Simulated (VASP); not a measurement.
**WS2: single point with PBE**

The system is WS2, a slab with vacuum.

```xyz
3
Lattice="3.0849 0.0000 0.0000 -1.5425 2.6716 0.0000 0.0000 0.0000 30.8326" Properties=species:S:1:pos:R:3 pbc="T T T"
W     0.0000    1.7811    9.0000
S     1.5425    0.8905   10.5929
S     1.5425    0.8905    7.4071
```

This cell differs from its parent crystal: strain -3.0%.

```yaml
Program: VASP 6.6.1
Task: single point
Functional: PBE
Potentials_or_basis: VASP PAW PBE potentials, release 64 (W_sv, S)
Cutoff: 520 eV
k_mesh: 12 × 12 × 1
Occupations: fermi-dirac, width 0.02 eV
Spin: no spin polarisation
Dipole_correction: yes
Further_INCAR_settings: ALGO = Normal; EDIFF = 1e-06; NBANDS = 20
```

The largest force is 0.329 eV/Å and the band gap on the k mesh is 1.89 eV (least direct gap 2.27 eV).

Forces on the atoms (eV/Å):
```
W    0.000  0.000  0.000
S    0.000  0.000  0.329
S    0.000  0.000 -0.329
```

Levels at points of the mesh, in eV from the valence-band top:
| k point | band 9 | band 10 | band 11 | band 12 | band 13 | band 14 | band 15 | band 16 | band 17 | band 18 |
| --- | --- | --- | --- | --- | --- | --- | --- | --- | --- | --- |
| (0.00, 0.00, 0.00) | -2.70 | -2.47 | -1.39 | -1.39 | -0.43 | 3.14 | 3.14 | 3.21 | 3.21 | 5.07 |
| (0.50, 0.00, 0.00) | -4.64 | -3.38 | -2.43 | -1.04 | -1.04 | 3.31 | 3.53 | 4.10 | 4.89 | 5.47 |

Run time: 4.5 min on 1 thread of AMD EPYC 7R13, on a shared host, peak memory 0.41 GiB.

Caveat: the cell differs from its parent crystal (strain -3.0%); spin-orbit coupling is left out, which moves the levels of the heavy elements.
